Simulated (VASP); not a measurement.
# AlGaN2 (P3m1) in VASP: single point with LDA

Aim: the single point of AlGaN2 with LDA.

All numbers are computed with VASP 6.6.1; they aren't measurements. Logs are shortened: lines on timing, memory, paths and dates and some standing lists are left out, and cuts for length are marked.

## 1. The cell of the first run

It takes space group P3m1 (No. 156, trigonal). Conventional cell: a = 3.119 Å, b = 3.119 Å, c = 5.053 Å, α = 90.00°, β = 90.00°, γ = 120.00°. Al (site symmetry 3m) has 4 N at 1.88 to 1.89 Å within 2.5 Å. Ga (site symmetry 3m) has 4 N at 1.92 to 1.94 Å within 2.5 Å. N (site symmetry 3m) has 3 Al at 1.89 Å and 1 Ga at 1.94 Å within 2.5 Å. N (site symmetry 3m) has 1 Al at 1.88 Å and 3 Ga at 1.92 Å within 2.5 Å.

## 2. Single point, LDA

INCAR

```
SYSTEM = AlGaN2
ALGO = Normal
EDIFF = 1E-6
ENCUT = 600
GGA = CA
GGA_COMPAT = .False.
ISIF = 2
ISMEAR = 0
LASPH = .True.
LCHARG = .False.
LREAL = .False.
LWAVE = .False.
NBANDS = 36
NELM = 120
PREC = Accurate
SIGMA = 0.05
```

KPOINTS

```
k-points
0
Gamma
  8 8 3
  0 0 0
```

POSCAR

```
AlGaN2
1.0
   -3.1189806627      0.0000000000      0.0000000000
   -1.5594903314     -2.7011164878      0.0000000000
    0.0000000000      0.0000000000     10.1058717839
Al Ga N
2 2 4
Direct
    0.0000000000      0.0000000000      0.4997332238
    0.0000000000      0.0000000000      0.9997332238
    0.6666666667      0.6666666667      0.2485838117
    0.6666666667      0.6666666667      0.7485838117
    0.6666666667      0.6666666667      0.0564568746
    0.6666666667      0.6666666667      0.5564568746
    0.0000000000      0.0000000000      0.3134260949
    0.0000000000      0.0000000000      0.8134260949
```

Potentials or basis: VASP PAW LDA potentials, release 64 (Al, Ga_d, N).

Launch:

```
$ cat potpaw_LDA.64/Al/POTCAR potpaw_LDA.64/Ga_d/POTCAR potpaw_LDA.64/N/POTCAR > POTCAR
$ mpirun -np 1 vasp_std > vasp.out
```

OUTCAR:

```text
SYSTEM = AlGaN2
   EDIFF = 1E-6
   ENCUT = 600
   GGA = CA
   ISIF = 2
   ISMEAR = 0
   LASPH = .True.
   LREAL = .False.
   NELM = 120
   PREC = Accurate

 ion  position               nearest neighbor table
   1  0.000  0.000  0.500-   7 1.88   6 1.89   6 1.89   6 1.89   4 3.09   4 3.09   4 3.09   3 3.11
                             3 3.11   3 3.11
   2  0.000  0.000  1.000-   8 1.88   5 1.89   5 1.89   5 1.89   3 3.09   3 3.09   3 3.09   4 3.11
                             4 3.11   4 3.11
   3  0.667  0.667  0.249-   7 1.92   7 1.92   7 1.92   5 1.94   2 3.09   2 3.09   2 3.09   1 3.11
                             1 3.11   1 3.11
   4  0.667  0.667  0.749-   8 1.92   8 1.92   8 1.92   6 1.94   1 3.09   1 3.09   1 3.09   2 3.11
                             2 3.11   2 3.11
   5  0.667  0.667  0.056-   2 1.89   2 1.89   2 1.89   3 1.94
   6  0.667  0.667  0.556-   1 1.89   1 1.89   1 1.89   4 1.94
   7  0.000  0.000  0.313-   1 1.88   3 1.92   3 1.92   3 1.92
   8  0.000  0.000  0.813-   2 1.88   4 1.92   4 1.92   4 1.92

  LATTYP: Found a hexagonal cell.
 ALAT       =     3.1189806627
 C/A-ratio  =     3.2401200510

  Lattice vectors:

 A1 = (   1.5594903314,   2.7011164878,   0.0000000000)
 A2 = (  -3.1189806627,   0.0000000000,   0.0000000000)
 A3 = (   0.0000000000,   0.0000000000,  10.1058717839)

Analysis of symmetry for initial positions (statically):
=====================================================================
 Subroutine PRICEL returns following result:

  LATTYP: Found a hexagonal cell.
 ALAT       =     3.1189806627
 C/A-ratio  =     1.6200600255

  Lattice vectors:

 A1 = (   1.5594903314,   2.7011164878,   0.0000000000)
 A2 = (  -3.1189806627,   0.0000000000,   0.0000000000)
 A3 = (   0.0000000000,   0.0000000000,   5.0529358919)

   2 primitive cells build up your supercell.

 Routine SETGRP: Setting up the symmetry group for a
 hexagonal supercell.

 Subroutine GETGRP returns: Found  6 space group operations
 (whereof  6 operations were pure point group operations)
 out of a pool of 24 trial point group operations.

The static configuration has the point symmetry C_3v.

Analysis of symmetry for dynamics (positions and initial velocities):
=====================================================================
 Subroutine PRICEL returns following result:

  LATTYP: Found a hexagonal cell.
 ALAT       =     3.1189806627
 C/A-ratio  =     1.6200600255

  Lattice vectors:

 A1 = (   1.5594903314,   2.7011164878,   0.0000000000)
 A2 = (  -3.1189806627,   0.0000000000,   0.0000000000)
 A3 = (   0.0000000000,   0.0000000000,   5.0529358919)

   2 primitive cells build up your supercell.

 Routine SETGRP: Setting up the symmetry group for a
 hexagonal supercell.

 Subroutine GETGRP returns: Found  6 space group operations
 (whereof  6 operations were pure point group operations)
 out of a pool of 24 trial point group operations.

The dynamic configuration has the point symmetry C_3v.

 Subroutine INISYM returns: Found  6 space group operations
 (whereof  6 operations are pure point group operations),
 and found     2 'primitive' translations

----------------------------------------------------------------------------------------

                                     Primitive cell

  volume of cell :      42.5696

  direct lattice vectors                    reciprocal lattice vectors
     1.559490331  2.701116488  0.000000000     0.000000000  0.370217280  0.000000000
    -3.118980663  0.000000000  0.000000000    -0.320617570  0.185108640  0.000000000
     0.000000000  0.000000000  5.052935892     0.000000000  0.000000000  0.197904747

  length of vectors
     3.118980663  3.118980663  5.052935892     0.370217280  0.370217280  0.197904747

  position of ions in fractional coordinates (direct lattice)
     0.000000000  0.000000000  0.999466448
     0.333333333  0.666666667  0.497167623
     0.333333333  0.666666667  0.112913749
     0.000000000  0.000000000  0.626852190

  ion indices of the primitive-cell ions
   primitive index   ion index
                 1           1
                 2           4
                 3           6
                 4           7

----------------------------------------------------------------------------------------

 KPOINTS: k-points

Automatic generation of k-mesh.
 Grid dimensions read from file:
 generate k-points for:    8    8    3

 Generating k-lattice:

  Cartesian coordinates                     Fractional coordinates (reciprocal lattice)
    -0.040077196  0.023138580  0.000000000     0.125000000  0.000000000  0.000000000
     0.000000000 -0.046277160  0.000000000     0.000000000  0.125000000  0.000000000
     0.000000000  0.000000000  0.032984125     0.000000000  0.000000000  0.333333333

  Length of vectors
     0.046277160  0.046277160  0.032984125

  Shift w.r.t. Gamma in fractional coordinates (k-lattice)
     0.000000000  0.000000000  0.000000000

 Subroutine IBZKPT returns following result:
 ===========================================

 Found     25 irreducible k-points:

 Following reciprocal coordinates:
            Coordinates               Weight
  0.000000  0.000000  0.000000      1.000000
  0.125000  0.000000  0.000000      6.000000
  0.250000  0.000000  0.000000      6.000000
  0.375000  0.000000  0.000000      6.000000
  0.500000  0.000000  0.000000      3.000000
  0.250000  0.125000  0.000000      6.000000
[... 16 lines left out ...]
  0.375000  0.500000  0.333333     12.000000
  0.500000  0.250000  0.333333     12.000000
   k-points           NKPTS =     25   k-points in BZ     NKDIM =     25   number of bands    NBANDS=     36
   number of dos      NEDOS =    301   number of ions     NIONS =      8
   total plane-waves  NPLWV =  65856
   dimension x,y,z NGX =    28 NGY =   28 NGZ =   84
   dimension x,y,z NGXF=    56 NGYF=   56 NGZF=  168
   ions per type =               2   2   4
   NGX,Y,Z   is equivalent  to a cutoff of  14.92, 14.92, 13.82 a.u.
   NGXF,Y,Z  is equivalent  to a cutoff of  29.85, 29.85, 27.64 a.u.
 SYSTEM =  AlGaN2
   PREC   = accura    normal or accurate (medium, high low for compatibility)
   ISTART =      0    job   : 0-new  1-cont  2-samecut
   ICHARG =      2    charge: 1-file 2-atom 10-const
   ISPIN  =      1    spin polarized calculation?
   LNONCOLLINEAR =      F non collinear calculations
   LSORBIT =      F    spin-orbit coupling
   LASPH  =      T    aspherical Exc in radial PAW
   ENCUT  =  600.0 eV  44.10 Ry    6.64 a.u.   6.23  6.23 20.18*2*pi/ulx,y,z
   NELM   =    120;   NELMIN=  2; NELMDL= -5     # of ELM steps
   EDIFF  = 0.1E-05   stopping-criterion for ELM
   LREAL  =      F    real-space projection
   EDIFFG = 0.1E-04   stopping-criterion for IOM
   NSW    =      0    number of steps for IOM
   IBRION =     -1    ionic relax: 0-MD 1-quasi-New 2-CG
   NFREE  =      0    steps in history (QN), initial steepest desc. (CG)
   ISIF   =      2    stress and relaxation
   ISYM   =      2    0-nonsym 1-usesym 2-fastsym
   POTIM  = 0.5000    time-step for ionic-motion
   TEBEG  =    0.0;   TEEND  =   0.0 temperature during run
   PSTRESS=    0.0 pullay stress
   NELECT =      52.0000    total number of electrons
   NUPDOWN=      -1.0000    fix difference up-down
   EMIN   =  10.00;   EMAX   =-10.00  energy-range for DOS
   EFERMI =   0.00;   METHOD = LEGACY
   ISMEAR =     0;   SIGMA  =   0.05  broadening in eV -4-tet -1-fermi 0-gaus
   EFERMI_NEDOS =   21; number of points for ismear=-14 and -15
   IALGO  =     38    algorithm
   IMIX   =      4    mixing-type and parameters
     AMIX     =   0.40;   BMIX     =  1.00
     AMIX_MAG =   1.60;   BMIX_MAG =  1.00
  volume/ion in A,a.u.               =      10.64        71.82
  Fermi-wavevector in a.u.,A,eV,Ry     =   1.388991  2.624812 26.249656  1.929295
  Thomas-Fermi vector in A             =   2.513064
   LORBIT       =      0    0 simple, 1 ext, 2 COOP (PROOUT), +10 PAW based schemes
   GGA     = CA    functional components
   LHFCALC =     F    Hartree Fock is set to
   AEXX    =    0.0000 exact exchange contribution
   IVDW    =     0    specifies the selected vdW correction
   LEPSILON=     F    determine dielectric tensor
   LRPA    =     F    only Hartree local field effects (RPA)
 non-spin polarized calculation
 Gauss-broadening in eV      SIGMA  =   0.05
  energy-cutoff  :      600.00
  volume of cell :       85.14
 maximum number of plane-waves:      2864
 NGX is ok and might be reduce to    28
   NGX = 13   NGY = 13   NGZ = 41

 number of electron      51.9999998 magnetization

 Free energy of the ion-electron system (eV)
  ---------------------------------------------------
  ext. energy  EPLUGINS =         0.00000000
  ---------------------------------------------------
  free energy    TOTEN  =       -60.68964467 eV

  energy without entropy =      -60.68964467  energy(sigma->0) =      -60.68964467

 E-fermi :   6.0783     XC(G=0): -11.8346

 val. band max:        5.7953895598   @ k =   0.0000   0.0000   0.0000
 cond. band min:       8.8936970753   @ k =   0.0000   0.0000   0.0000
 fundamental gap:      3.0983075156
 Fermi energy:         6.0782736090

 k-point     1 :       0.0000    0.0000    0.0000
  band No.  band energies     occupation
      1      -9.9342      2.00000
      2      -9.4233      2.00000
      3      -8.9004      2.00000
      4      -8.6142      2.00000
      5      -7.4711      2.00000
      6      -7.4711      2.00000
[... 28 lines left out ...]
     35      16.3314      0.00000
     36      16.3701      0.00000

 k-point     2 :       0.1250    0.0000    0.0000
  band No.  band energies     occupation
      1      -9.7553      2.00000
      2      -9.3063      2.00000
      3      -8.7507      2.00000
      4      -8.5608      2.00000
      5      -7.4411      2.00000
      6      -7.4392      2.00000
[... 28 lines left out ...]
     35      16.4380      0.00000
     36      16.7616      0.00000
[... 817 lines left out ...]
     35      15.4864      0.00000
     36      16.0003      0.00000

 k-point    24 :       0.5000    0.2500    0.3333
  band No.  band energies     occupation
      1      -8.8469      2.00000
      2      -8.8318      2.00000
      3      -8.0928      2.00000
      4      -8.0183      2.00000
      5      -7.3613      2.00000
      6      -7.3576      2.00000
[... 28 lines left out ...]
     35      15.3634      0.00000
     36      15.9340      0.00000

 [... further k-points ...]

------------------------ aborting loop because EDIFF is reached ----------------------------------------

  FORCE on cell =-STRESS in cart. coord.  units (eV):
  Direction    XX          YY          ZZ          XY          YZ          ZX
  --------------------------------------------------------------------------------------
  -------------------------------------------------------------------------------------
  Total        0.4246479      0.4246479      0.4144059      0.0000000      0.0000000      0.0000000
  in kB        7.9911599      7.9911599      7.7984217      0.0000000      0.0000000      0.0000000
  external PRESSURE =       7.9269138 kB  Pullay stress =       0.0000000 kB

 VOLUME and BASIS-vectors are now :
 -----------------------------------------------------------------------------
  energy-cutoff  :      600.00
  volume of cell :       85.14
      direct lattice vectors                 reciprocal lattice vectors
    -3.118980663  0.000000000  0.000000000    -0.320617570  0.185108640  0.000000000
    -1.559490331 -2.701116488  0.000000000     0.000000000 -0.370217280  0.000000000
     0.000000000  0.000000000 10.105871784     0.000000000  0.000000000  0.098952374

 POSITION                                       TOTAL-FORCE (eV/Angst)
 -----------------------------------------------------------------------------------
      0.00000      0.00000      5.05024        -0.000000     -0.000000      0.000988
      0.00000      0.00000     10.10318        -0.000000     -0.000000      0.000988
     -3.11898     -1.80074      2.51216         0.000000      0.000000     -0.000505
     -3.11898     -1.80074      7.56509         0.000000      0.000000     -0.000505
     -3.11898     -1.80074      0.57055        -0.000000      0.000000     -0.027259
     -3.11898     -1.80074      5.62348         0.000000      0.000000     -0.027259
      0.00000      0.00000      3.16744        -0.000000     -0.000000      0.026776
      0.00000      0.00000      8.22038        -0.000000     -0.000000      0.026776
 -----------------------------------------------------------------------------------
    total drift:                                0.000000      0.000000      0.000876

  FREE ENERGIE OF THE ION-ELECTRON SYSTEM (eV)
  ---------------------------------------------------
  free  energy   TOTEN  =       -60.6896446738 eV

  energy  without entropy=      -60.6896446738  energy(sigma->0) =      -60.68964467
```

Run time: 96 s. Hardware: 1 thread of AMD EPYC 7R13 (Zen 3), shared host; peak memory 0.21 GiB.

Results:

```yaml
Free_energy: -60.6896 eV
Pressure: 0.8 GPa
Largest_force: 0.027 eV/Å
Band_gap_on_the_k_mesh: 3.10 eV
```

Forces on the atoms (eV/Å):
```
Al   0.000  0.000  0.001
Al   0.000  0.000  0.001
Ga   0.000  0.000 -0.001
Ga   0.000  0.000 -0.001
N    0.000  0.000 -0.027
N    0.000  0.000 -0.027
N    0.000  0.000  0.027
N    0.000  0.000  0.027
```
